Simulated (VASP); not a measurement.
Write the native input for VASP 6.6.1 that does the following.

```
Task                   : single point
Functional             : PBE
Potentials or basis    : VASP PAW PBE potentials, release 64 (Sr_sv, Cl)
Cutoff                 : 500 eV
k mesh                 : 4 × 4 × 4
Occupations            : gaussian, width 0.01 eV
Spin                   : no spin polarisation
Dipole correction      : no
Further INCAR settings : ALGO = Normal; EDIFF = 1e-06; NBANDS = 19
```

The structure of SrCl2 lies in POSCAR:

```
SrCl2
1.0
    0.0000000000      3.4977180853      3.4977180853
    3.4977180853      0.0000000000      3.4977180853
    3.4977180853      3.4977180853      0.0000000000
Sr Cl
1 2
Direct
    0.0000000000      0.0000000000      0.0000000000
    0.2500000000      0.2500000000      0.2500000000
    0.7500000000      0.7500000000      0.7500000000
```

One way to write it, as run:

INCAR

```
PREC     = Accurate       # precision mode
ENCUT    = 500            # plane-wave cutoff, eV
EDIFF    = 1E-6           # SCF threshold, eV
ISMEAR   = 0              # smearing method
SIGMA    = 0.01           # smearing width, eV
LREAL    = F              # projectors in reciprocal space
LASPH    = T              # aspherical terms in the spheres
NELM     = 120            # most SCF steps
ALGO     = Normal         # electronic algorithm
ISIF     = 2              # what is computed and relaxed
LWAVE    = F              # write WAVECAR
LCHARG   = F              # write CHGCAR
GGA      = PE             # functional
NBANDS   = 19             # bands
GGA_COMPAT= F
```

KPOINTS

```
regular mesh
0
Gamma
  4 4 4
```

Potentials or basis: VASP PAW PBE potentials, release 64 (Sr_sv, Cl).

The run is started by

```console
$ cat potpaw_PBE.64/Sr_sv/POTCAR potpaw_PBE.64/Cl/POTCAR > POTCAR
$ mpirun -np 1 vasp_std > vasp.out
```

Results of the run:

| Item | Value |
| --- | --- |
| Pressure | 0.8 GPa |
| Band gap on the k mesh | 5.31 eV (least direct gap 5.51 eV) |

Caveat: the structure was generated, so it needn't be the stable form of SrCl2.

Wall time 25 s on 1 thread of Intel Xeon 8259CL, on a shared host, peak memory 0.2 GiB.
